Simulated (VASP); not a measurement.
# CsBr (Fm-3m) in VASP: single point with PBE

Aim: the single point of CsBr with PBE.

Program: VASP 6.6.1. These are calculated values, not measurements. Logs are shortened: lines on timing, memory, paths and dates and some standing lists are left out, and cuts for length are marked.

### Step 1. The cell of the first run

It takes space group Fm-3m (No. 225, cubic). The conventional cell has a = 6.626 Å, b = 6.626 Å, c = 6.626 Å, α = 90.00°, β = 90.00°, γ = 90.00°. Cs (site symmetry m-3m) has 6 Br at 3.31 Å within 4.4 Å. Br (site symmetry m-3m) has 6 Cs at 3.31 Å within 4.4 Å.

### Step 2. Single point, PBE

The input, INCAR:

```
PREC = Accurate ; ENCUT = 500
EDIFF = 1E-6 ; ISMEAR = -1
SIGMA = 0.1 ; LREAL = False
LASPH = True ; NELM = 120
ALGO = Normal ; ISIF = 2
LWAVE = False ; LCHARG = True
GGA = PE ; LELF = True
LVHAR = True ; NBANDS = 15
GGA_COMPAT = False
```

The input, KPOINTS:

```
Automatic mesh
0
Gamma
  7 7 7
```

The input, POSCAR:

```
CsBr
1.0
    0.0000000000      3.3131840000      3.3131840000
    3.3131840000      0.0000000000      3.3131840000
    3.3131840000      3.3131840000      0.0000000000
Cs Br
1 1
Direct
    0.0000000000      0.0000000000      0.0000000000
    0.5000000000      0.5000000000      0.5000000000
```

Potentials or basis: VASP PAW PBE potentials, release 64 (Cs_sv, Br).

The run is started by

```sh
$ cat potpaw_PBE.64/Cs_sv/POTCAR potpaw_PBE.64/Br/POTCAR > POTCAR
$ mpirun -np 1 vasp_std > vasp.out
```

OUTCAR:

```text
PREC = Accurate
   ENCUT = 500
   EDIFF = 1E-6
   ISMEAR = -1
   LREAL = False
   LASPH = True
   NELM = 120
   ISIF = 2
   GGA = PE

 ion  position               nearest neighbor table
   1  0.000  0.000  0.000-
   2  0.500  0.500  0.500-

  LATTYP: Found a face centered cubic cell.
 ALAT       =     6.6263680000

  Lattice vectors:

 A1 = (   0.0000000000,   3.3131840000,   3.3131840000)
 A2 = (   3.3131840000,   0.0000000000,   3.3131840000)
 A3 = (   3.3131840000,   3.3131840000,   0.0000000000)

Analysis of symmetry for initial positions (statically):
=====================================================================
 Subroutine PRICEL returns:
 Original cell was already a primitive cell.

 Routine SETGRP: Setting up the symmetry group for a
 face centered cubic supercell.

 Subroutine GETGRP returns: Found 48 space group operations
 (whereof 48 operations were pure point group operations)
 out of a pool of 48 trial point group operations.

The static configuration has the point symmetry O_h .

Analysis of symmetry for dynamics (positions and initial velocities):
=====================================================================
 Subroutine PRICEL returns:
 Original cell was already a primitive cell.

 Routine SETGRP: Setting up the symmetry group for a
 face centered cubic supercell.

 Subroutine GETGRP returns: Found 48 space group operations
 (whereof 48 operations were pure point group operations)
 out of a pool of 48 trial point group operations.

The dynamic configuration has the point symmetry O_h .

 Subroutine INISYM returns: Found 48 space group operations
 (whereof 48 operations are pure point group operations),
 and found     1 'primitive' translations

----------------------------------------------------------------------------------------

                                     Primitive cell

  volume of cell :      72.7389

  direct lattice vectors                    reciprocal lattice vectors
     0.000000000  3.313184000  3.313184000    -0.150912234  0.150912234  0.150912234
     3.313184000  0.000000000  3.313184000     0.150912234 -0.150912234  0.150912234
     3.313184000  3.313184000  0.000000000     0.150912234  0.150912234 -0.150912234

  length of vectors
     4.685549747  4.685549747  4.685549747     0.261387657  0.261387657  0.261387657

  position of ions in fractional coordinates (direct lattice)
     0.000000000  0.000000000  0.000000000
     0.500000000  0.500000000  0.500000000

  ion indices of the primitive-cell ions
   primitive index   ion index
                 1           1
                 2           2

----------------------------------------------------------------------------------------

 KPOINTS: Automatic mesh

Automatic generation of k-mesh.
 Grid dimensions read from file:
 generate k-points for:    7    7    7

 Generating k-lattice:

  Cartesian coordinates                     Fractional coordinates (reciprocal lattice)
    -0.021558891  0.021558891  0.021558891     0.142857143  0.000000000  0.000000000
     0.021558891 -0.021558891  0.021558891     0.000000000  0.142857143  0.000000000
     0.021558891  0.021558891 -0.021558891     0.000000000  0.000000000  0.142857143

  Length of vectors
     0.037341094  0.037341094  0.037341094

  Shift w.r.t. Gamma in fractional coordinates (k-lattice)
     0.000000000  0.000000000  0.000000000

 Subroutine IBZKPT returns following result:
 ===========================================

 Found     20 irreducible k-points:

 Following reciprocal coordinates:
            Coordinates               Weight
  0.000000  0.000000  0.000000      1.000000
  0.142857  0.000000  0.000000      8.000000
  0.285714  0.000000  0.000000      8.000000
  0.428571  0.000000  0.000000      8.000000
  0.142857  0.142857  0.000000      6.000000
  0.285714  0.142857  0.000000     24.000000
[... 12 lines left out ...]
 -0.428571  0.428571  0.142857     24.000000
 -0.285714  0.428571  0.142857     24.000000
   k-points           NKPTS =     20   k-points in BZ     NKDIM =     20   number of bands    NBANDS=     15
   number of dos      NEDOS =    301   number of ions     NIONS =      2
   total plane-waves  NPLWV =  46656
   dimension x,y,z NGX =    36 NGY =   36 NGZ =   36
   dimension x,y,z NGXF=    72 NGYF=   72 NGZF=   72
   ions per type =               1   1
   NGX,Y,Z   is equivalent  to a cutoff of  12.77, 12.77, 12.77 a.u.
   NGXF,Y,Z  is equivalent  to a cutoff of  25.55, 25.55, 25.55 a.u.
 SYSTEM =  unknown system
   PREC   = accura    normal or accurate (medium, high low for compatibility)
   ISTART =      0    job   : 0-new  1-cont  2-samecut
   ICHARG =      2    charge: 1-file 2-atom 10-const
   ISPIN  =      1    spin polarized calculation?
   LNONCOLLINEAR =      F non collinear calculations
   LSORBIT =      F    spin-orbit coupling
   LASPH  =      T    aspherical Exc in radial PAW
   ENCUT  =  500.0 eV  36.75 Ry    6.06 a.u.   8.54  8.54  8.54*2*pi/ulx,y,z
   NELM   =    120;   NELMIN=  2; NELMDL= -5     # of ELM steps
   EDIFF  = 0.1E-05   stopping-criterion for ELM
   LREAL  =      F    real-space projection
   EDIFFG = 0.1E-04   stopping-criterion for IOM
   NSW    =      0    number of steps for IOM
   IBRION =     -1    ionic relax: 0-MD 1-quasi-New 2-CG
   NFREE  =      0    steps in history (QN), initial steepest desc. (CG)
   ISIF   =      2    stress and relaxation
   ISYM   =      2    0-nonsym 1-usesym 2-fastsym
   POTIM  = 0.5000    time-step for ionic-motion
   TEBEG  =    0.0;   TEEND  =   0.0 temperature during run
   PSTRESS=    0.0 pullay stress
   NELECT =      16.0000    total number of electrons
   NUPDOWN=      -1.0000    fix difference up-down
   EMIN   =  10.00;   EMAX   =-10.00  energy-range for DOS
   EFERMI =   0.00;   METHOD = LEGACY
   ISMEAR =    -1;   SIGMA  =   0.10  broadening in eV -4-tet -1-fermi 0-gaus
   EFERMI_NEDOS =   21; number of points for ismear=-14 and -15
   IALGO  =     38    algorithm
   IMIX   =      4    mixing-type and parameters
     AMIX     =   0.40;   BMIX     =  1.00
     AMIX_MAG =   1.60;   BMIX_MAG =  1.00
  volume/ion in A,a.u.               =      36.37       245.43
  Fermi-wavevector in a.u.,A,eV,Ry     =   0.988233  1.867489 13.287505  0.976604
  Thomas-Fermi vector in A             =   2.119745
   LORBIT       =      0    0 simple, 1 ext, 2 COOP (PROOUT), +10 PAW based schemes
   GGA     = PE    functional components
   LHFCALC =     F    Hartree Fock is set to
   AEXX    =    0.0000 exact exchange contribution
   IVDW    =     0    specifies the selected vdW correction
   LEPSILON=     F    determine dielectric tensor
   LRPA    =     F    only Hartree local field effects (RPA)
 non-spin polarized calculation
  energy-cutoff  :      500.00
  volume of cell :       72.74
 maximum number of plane-waves:      1868
 NGX is ok and might be reduce to    36
   NGX = 17   NGY = 17   NGZ = 17

 number of electron      15.9999997 magnetization

 Free energy of the ion-electron system (eV)
  ---------------------------------------------------
  ext. energy  EPLUGINS =         0.00000000
  ---------------------------------------------------
  free energy    TOTEN  =        -5.59742689 eV

  energy without entropy =       -5.59742689  energy(sigma->0) =       -5.59742689

 E-fermi :   2.3183     XC(G=0):  -8.2574

 val. band max:       -0.0032152737   @ k =  -0.4286   0.4286   0.0000
 cond. band min:       4.4838874133   @ k =   0.4286   0.4286   0.0000
 fundamental gap:      4.4871026870
 Fermi energy:         2.3182942507

 k-point     1 :       0.0000    0.0000    0.0000
  band No.  band energies     occupation
      1     -19.1310      2.00000
      2     -12.4939      2.00000
      3      -5.8668      2.00000
      4      -5.8668      2.00000
      5      -5.8668      2.00000
      6      -0.2080      2.00000
      7      -0.2080      2.00000
      8      -0.2080      2.00000
      9       4.9813      0.00000
     10       6.2156      0.00000
     11       6.2156      0.00000
     12       6.2156      0.00000
     13       7.2334      0.00000
     14       7.2334      0.00000
     15      10.2265      0.00000

 k-point     2 :       0.1429    0.0000    0.0000
  band No.  band energies     occupation
      1     -19.1131      2.00000
      2     -12.5331      2.00000
      3      -5.8681      2.00000
      4      -5.8647      2.00000
      5      -5.8647      2.00000
      6      -0.4878      2.00000
      7      -0.3685      2.00000
      8      -0.3685      2.00000
      9       5.5768      0.00000
     10       6.1754      0.00000
     11       6.5026      0.00000
     12       6.5026      0.00000
     13       7.7095      0.00000
     14       7.7095      0.00000
     15      11.0568      0.00000

 k-point     3 :       0.2857    0.0000    0.0000
  band No.  band energies     occupation
      1     -19.0722      2.00000
      2     -12.6213      2.00000
      3      -5.8713      2.00000
      4      -5.8588      2.00000
      5      -5.8588      2.00000
      6      -1.0011      2.00000
      7      -0.6943      2.00000
      8      -0.6943      2.00000
      9       6.3661      0.00000
     10       6.8986      0.00000
     11       7.3260      0.00000
     12       7.3260      0.00000
     13       8.9400      0.00000
     14       8.9400      0.00000
     15      12.4860      0.00000
[... 271 lines left out ...]
 k-point    19 :      -0.4286    0.4286    0.1429
  band No.  band energies     occupation
      1     -19.0169      2.00000
      2     -12.5955      2.00000
      3      -6.5138      2.00000
      4      -6.2825      2.00000
      5      -5.9690      2.00000
      6      -0.6623      2.00000
      7      -0.1893      2.00000
      8      -0.1048      2.00000
      9       5.1473      0.00000
     10       7.6966      0.00000
     11       8.2838      0.00000
     12       9.3462      0.00000
     13       9.9588      0.00000
     14      10.1427      0.00000
     15      11.4198      0.00000

 k-point    20 :      -0.2857    0.4286    0.1429
  band No.  band energies     occupation
      1     -19.0132      2.00000
      2     -12.6149      2.00000
      3      -6.4890      2.00000
      4      -6.3223      2.00000
      5      -5.8524      2.00000
      6      -0.9558      2.00000
      7      -0.2557      2.00000
      8      -0.0733      2.00000
      9       5.9972      0.00000
     10       6.8579      0.00000
     11       8.3634      0.00000
     12       9.2465      0.00000
     13       9.9247      0.00000
     14      10.8973      0.00000
     15      12.1457      0.00000

------------------------ aborting loop because EDIFF is reached ----------------------------------------

  FORCE on cell =-STRESS in cart. coord.  units (eV):
  Direction    XX          YY          ZZ          XY          YZ          ZX
  --------------------------------------------------------------------------------------
  -------------------------------------------------------------------------------------
  Total        3.6293343      3.6293343      3.6293343      0.0000000      0.0000000     -0.0000000
  in kB       79.9412429     79.9412429     79.9412429      0.0000000      0.0000000     -0.0000000
  external PRESSURE =      79.9412429 kB  Pullay stress =       0.0000000 kB

 VOLUME and BASIS-vectors are now :
 -----------------------------------------------------------------------------
  energy-cutoff  :      500.00
  volume of cell :       72.74
      direct lattice vectors                 reciprocal lattice vectors
     0.000000000  3.313184000  3.313184000    -0.150912234  0.150912234  0.150912234
     3.313184000  0.000000000  3.313184000     0.150912234 -0.150912234  0.150912234
     3.313184000  3.313184000  0.000000000     0.150912234  0.150912234 -0.150912234

 POSITION                                       TOTAL-FORCE (eV/Angst)
 -----------------------------------------------------------------------------------
      0.00000      0.00000      0.00000        -0.000000      0.000000     -0.000000
      3.31318      3.31318      3.31318         0.000000     -0.000000      0.000000
 -----------------------------------------------------------------------------------
    total drift:                                0.000000      0.000000      0.000000

  FREE ENERGIE OF THE ION-ELECTRON SYSTEM (eV)
  ---------------------------------------------------
  free  energy   TOTEN  =        -5.5974268938 eV

  energy  without entropy=       -5.5974268937  energy(sigma->0) =       -5.59742689
```

It took 41 s on 1 thread of Intel Xeon 8259CL, shared host; peak memory 0.21 GiB.

Results:

| Quantity | Value |
| --- | --- |
| Free energy | -5.5974 eV |
| Pressure | 8.0 GPa |
| Band gap on the k mesh | 4.49 eV, indirect (least direct gap 4.57 eV) |

Levels at points of the mesh, in eV from the valence-band top:
| k point | band 6 | band 7 | band 8 | band 9 | band 10 | band 11 |
| --- | --- | --- | --- | --- | --- | --- |
| (0.00, 0.00, 0.00) | -0.20 | -0.20 | -0.20 | 4.98 | 6.22 | 6.22 |

Caveat: spin-orbit coupling is left out, which moves the levels of the heavy elements. Expect the measured gap to be larger: semilocal functionals such as PBE lack the derivative discontinuity.
